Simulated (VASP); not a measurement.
Input of a VASP 6.6.1 run:

Contents of INCAR:

```
ALGO = Normal ; EDIFF = 1E-6
ENCUT = 520 ; GGA = RE
ISIF = 2 ; ISMEAR = -1
LASPH = True ; LCHARG = False
LREAL = False ; LWAVE = False
NBANDS = 10 ; NELM = 100
PREC = Accurate ; SIGMA = 0.1
```

File KPOINTS:

```
k-points
0
Gamma
  15 15 15
```

Contents of POSCAR:

```
Fe
1.0
    2.3127522488      0.0000000000      0.0000000000
    0.0000000000      2.3127522488      0.0000000000
    0.0000000000      0.0000000000      2.3127522488
Fe
1
Direct
    0.0000000000      0.0000000000      0.0000000000
```

Potentials or basis: VASP PAW PBE potentials, release 64 (Fe).

The run is started by

```console
$ cat potpaw_PBE.64/Fe/POTCAR > POTCAR
$ mpirun -np 1 vasp_std > vasp.out
```

Task: Estimate the pressure.

Result: -7.6 GPa.

Task: Estimate the band gap on the k mesh.

Result: Zero (band 4 reaches 7.15 eV, above the bottom of band 5 at 4.68 eV).

Caveat: the PAW data sets were made with another functional, which shifts forces and pressure a little; the run has no spin polarisation. Spin polarisation is off, so any magnetic state and its effect on volume and gap are missing.

Run time: the revPBE single point behind this took 8.4 s on one MPI rank of Intel Xeon Platinum 8488C (Sapphire Rapids). The host was shared with other jobs, which can slow a run.
